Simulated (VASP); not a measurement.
The system is TaNiN2.

```xyz
4
Lattice="3.0811 0.0000 0.0000 -1.5406 2.6683 0.0000 0.0000 -1.7789 5.7109" Properties=species:S:1:pos:R:3 pbc="T T T"
Ta    1.5406   -0.8894    2.8555
Ni    0.0000    0.0000    0.0000
N     0.0000    0.0000    2.0388
N     1.5406    0.8894    3.6721
```

```yaml
Program: VASP 6.6.1
Task: relaxation of cell and atoms
Functional: PBE
Potentials_or_basis: VASP PAW PBE potentials, release 64 (Ta_pv, Ni, N)
Cutoff: 600 eV
k_mesh: 7 × 7 × 7
Occupations: methfessel-paxton, width 0.0145 eV
Spin: no spin polarisation
```

At the start: pressure 37.1 GPa; volume 11.74 Å³/atom.

Question: How do energy, volume and symmetry change on relaxing?

Answer: Over 14 steps the energy falls by 519.3 meV/atom and the volume is 12.32 Å³/atom (+5.0 %); space group R-3m (No. 166, to 0.1 Å) before and after.

The path:
| step | energy change (eV) | largest force (eV/Å) | pressure (GPa) | volume (Å³) |
| --- | --- | --- | --- | --- |
| 1 | 0.0000 | 7.7623 | 37.14 | 46.95 |
| 2 | 1.4639 | 3.8733 | -30.60 | 67.72 |
| 3 | -1.7309 | 1.2182 | -13.16 | 54.12 |
| 4 | -1.7454 | 1.5876 | -10.77 | 53.54 |
| 5 | -1.7462 | 1.7405 | -9.87 | 53.31 |
| 6 | -2.0020 | 0.2912 | 3.09 | 49.10 |
| 7 | -2.0130 | 0.1394 | 0.53 | 49.75 |
| 8 | -2.0736 | 0.1038 | 0.31 | 49.40 |
| 9 | -2.0770 | 0.0907 | 0.28 | 49.29 |
| 10 | -2.0770 | 0.0905 | 0.22 | 49.28 |
| 11 | -2.0772 | 0.0510 | -0.40 | 49.38 |
| 12 | -2.0773 | 0.0085 | -0.15 | 49.34 |
| 13 | -2.0773 | 0.0061 | 0.10 | 49.27 |
| 14 | -2.0773 | 0.0002 | 0.02 | 49.30 |

Final structure:
```
Ta Ni N
1.0
     3.12416    0.00000    0.00000
    -1.56208    2.70561    0.00000
     0.00000   -1.80373    5.83236
Ta Ni N
1 1 2
Cartesian
  1.5621 -0.9019 2.9162
  0.0000 0.0000 0.0000
  0.0000 0.0000 1.8365
  1.5621 0.9019 3.9959
```

Caveat: the run has no spin polarisation.

Timing: the PBE cell relaxation behind this (4 atoms in its input) took 13 min (wall time) on one MPI rank of AMD EPYC 7R43 (Zen 3). The command was `mpirun -np 1 vasp_std > vasp.out`. The host was shared with other jobs.
